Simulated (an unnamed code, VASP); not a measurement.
**Al: VASP beside the unnamed code**

```
CELL_PARAMETERS angstrom
0.00000 1.99650 1.99650
1.99650 0.00000 1.99650
1.99650 1.99650 0.00000
ATOMIC_POSITIONS crystal
Al 0.00000 0.00000 0.00000
```

Alike in both runs: functional r2SCAN; k mesh 40 × 40 × 40; occupations methfessel-paxton of order 1, width 0.4 eV; no spin polarisation.

The unnamed code relaxed the structure, and its values are those at the end. VASP's run is a single point on that final structure, the one shown.

|  | VASP | unnamed code |
| --- | --- | --- |
| version | VASP 6.6.1 | unnamed code |
| potentials or method | VASP PAW PBE potentials, release 64 (Al) | scalar-relativistic, plane waves, PAW |
| plane-wave cutoff (eV) | 520 | 500 |
| valence electrons in the cell | 3 | 3 |

The unnamed code gave:

```
gap on the k mesh at the Fermi level (eV) : none
pressure (GPa)                            : 0.0
```

Task: Which values does VASP return?

Result: gap on the k mesh at the Fermi level (eV): none; pressure (GPa): -0.3.

VASP's potentials were made for PBE, not for r2SCAN. A gap of «none» marks a metal or a gap that the smearing closes. The functional is the same, so the differences come from potentials, cutoffs and numerics.

How long it took:

- unnamed code: 15 s of wall time on 4 threads of an Intel Xeon 6975P-C (Granite Rapids), started by `dft run input.yaml --threads 4 --pin off --max-ram 12288MiB --backend cpu --events-out ev --progress --plain --runs-dir out`.

Each time is that of a single run on a host shared with other jobs, which can slow it. The unnamed code's time covers its whole relaxation, of 5 steps. The unnamed code was a development build.
